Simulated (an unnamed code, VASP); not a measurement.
## S: VASP beside the unnamed code

File INCAR:

```
PREC = Accurate ; ENCUT = 520
EDIFF = 1E-6 ; ISMEAR = -1
SIGMA = 0.02 ; LREAL = F
LASPH = T ; NELM = 80
ALGO = Normal ; ISIF = 2
LWAVE = F ; LCHARG = F
GGA = PE ; NBANDS = 27
```

The input KPOINTS:

```
regular mesh
0
Gamma
  6 6 6
```

The input POSCAR:

```
S
1.0
    5.3612126934      3.1287268057      1.3949463270
   -5.3612126934      3.1287268057      1.3949463270
    0.0000000000     -6.2574536115      1.3949463269
S
6
Direct
    0.2527306479      0.1459162348      0.9140802784
    0.9143681932      0.2553873064      0.1476632071
    0.1507871545      0.9168169212      0.2550348682
    0.7472693521      0.8540837652      0.0859197216
    0.0856318068      0.7446126936      0.8523367929
    0.8492128455      0.0831830788      0.7449651318
```

Input for the unnamed code:

```yaml
crystal:
  lattice:
    - [5.3612126934, 3.1287268057, 1.394946327]
    - [-5.3612126934, 3.1287268057, 1.394946327]
    - [0.0, -6.2574536115, 1.3949463269]
  atoms:
    - { symbol: S, position: [0.2527306479, 0.1459162348, 0.9140802784] }
    - { symbol: S, position: [0.9143681932, 0.2553873064, 0.1476632071] }
    - { symbol: S, position: [0.1507871545, 0.9168169212, 0.2550348682] }
    - { symbol: S, position: [0.7472693521, 0.8540837652, 0.0859197216] }
    - { symbol: S, position: [0.0856318068, 0.7446126936, 0.8523367929] }
    - { symbol: S, position: [0.8492128455, 0.0831830788, 0.7449651318] }
kpoints:
  mp_grid: { grid: [6, 6, 6] }
  band_path:
    path:
      - [0.0, 0.0, 0.0]
      - [0.5, 0.0, 0.0]
      - [0.5, -0.5, 0.5]
      - [0.2005166863, -0.7994833137, 0.2005166863]
      - [0.5, -0.5, 0.0]
      - [0.208333, 0.177083, -0.244792]
    npoints: 1
hamiltonian:
  xc: pbe
scf:
  occupations: { method: fermi_dirac, width: 0.02 }
  n_extra_bands: 5
output:
  forces: true
  stress: true
  eigenvalues: true
```

Change from the starting cell: uniaxial_y strain +1.1%.

Alike in both runs: task single point; functional PBE; k mesh 6 × 6 × 6; occupations fermi-dirac, width 0.02 eV; no spin polarisation.

|  | VASP | unnamed code |
| --- | --- | --- |
| version | VASP 6.6.1 | unnamed code |
| potentials or method | VASP PAW PBE potentials, release 64 (S) | plane waves, PAW |
| plane-wave cutoff (eV) | 520 | 420 |
| valence electrons in the cell | 36 | 36 |

The unnamed code gave:

```
gap on the k mesh at the Fermi level (eV)                     : 1.86
pressure (GPa)                                                : 2.2
traceless stress, the component that is largest in VASP (GPa) : 0.04
rms of the force components (eV/Å)                            : 0.106
```

Problem. Estimate VASP's values.

Solution. gap on the k mesh at the Fermi level (eV): 1.90; pressure (GPa): 1.6; traceless stress, the component that is largest in VASP (GPa): 0.29; rms of the force components (eV/Å): 0.026.

Atom by atom the forces differ by 0.080 eV/Å (rms over components). The functional is the same, so the differences come from potentials, cutoffs and numerics.

Run times:

- unnamed code: 5.9 s of wall time on 4 threads of an Arm Neoverse V1, started by `dft run input.yaml --threads 4 --pin off --max-ram 4608MiB --backend cpu --events-out ev --progress --plain --runs-dir out`.

Each time is that of a single run on a host shared with other jobs, which can slow it. A run may also have computed things that aren't shown. The unnamed code was a development build.
